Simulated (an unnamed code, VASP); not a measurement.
**BN: VASP beside the unnamed code**

```
CELL_PARAMETERS angstrom
0.00000 1.81300 1.81300
1.81300 0.00000 1.81300
1.81300 1.81300 0.00000
ATOMIC_POSITIONS crystal
B 0.00000 0.00000 0.00000
N 0.25000 0.25000 0.25000
```

Alike in both runs: task relaxation of cell and atoms; functional LDA; k mesh 10 × 10 × 10; occupations gaussian, width 0.1 eV; no spin polarisation.

|  | VASP | unnamed code |
| --- | --- | --- |
| version | VASP 6.6.1 | unnamed code |
| potentials or method | VASP PAW LDA potentials, release 64 (B, N), cutoff 600 eV | scalar-relativistic, plane waves, PAW |
| valence electrons in the cell | 8 | 8 |

The unnamed code gave:

| Item | Value |
| --- | --- |
| gap on the k mesh at the Fermi level, each at its own relaxed structure (eV) | 4.39 |
| relaxed volume (Å³/atom) | 5.73 |
| relaxed cell length with the largest relative difference (Å) | 2.531 |

Problem. Estimate VASP's values.

Solution. gap on the k mesh at the Fermi level, each at its own relaxed structure (eV): 4.38; relaxed volume (Å³/atom): 5.75; relaxed cell length with the largest relative difference (Å): 2.533.

LDA's correlation is that of Perdew and Zunger in VASP and of Perdew and Wang (1992) in the unnamed code.

How long it took:

|  | VASP | unnamed code |
| --- | --- | --- |
| wall time | not given | 0.99 s |
| run on | 1 core | 4 threads |
| processor | Intel Xeon Platinum 8488C (Sapphire Rapids) | Arm Neoverse V2 |
| launch command | `mpirun -np 1 vasp_std > vasp.out` | `dft run input.yaml --threads 4 --pin off --max-ram 10240MiB --backend cpu --events-out ev --progress --plain --runs-dir out` |

Each run was timed once on a shared host, so it is rough. The unnamed code's time covers its whole relaxation, of 4 steps. The unnamed code was a development build.
